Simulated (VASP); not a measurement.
A run of VASP 6.6.1 is set up as follows.

The input INCAR:

```
SYSTEM = Ge
ALGO = Normal
EDIFF = 1E-6
ENCUT = 500
GGA = PE
GGA_COMPAT = .False.
ISIF = 2
ISMEAR = 0
LASPH = .True.
LCHARG = .True.
LELF = .True.
LREAL = .False.
LVHAR = .True.
LWAVE = .False.
NBANDS = 21
NELM = 120
PREC = Accurate
SIGMA = 0.1
```

The input KPOINTS:

```
k-points
0
Gamma
  12 12 12
  0 0 0
```

File POSCAR:

```
Ge
1.0
    0.0000000000      2.8805272993      2.8805272993
    2.8805272993      0.0000000000      2.8805272993
    2.8805272993      2.8805272993      0.0000000000
Ge
2
Direct
    0.0000000000      0.0000000000      0.0000000000
    0.2500000000      0.2500000000      0.2500000000
```

Potentials or basis: VASP PAW PBE potentials, release 64 (Ge_d).

Run with:

```console
$ cat potpaw_PBE.64/Ge_d/POTCAR > POTCAR
$ mpirun -np 1 vasp_std > vasp.out
```

Problem. Predict the band gap on the k mesh.

Solution. Zero (filled and empty bands touch).

Problem. What does it give for the pressure?

Solution. -0.1 GPa.

Caveat: semilocal functionals underestimate gaps, and a narrow one can read as zero.

The PBE single point behind this (2 atoms in its input) took 59 s (wall time) on one MPI rank of Intel Xeon 8481C. The host was shared, so the time is rough.
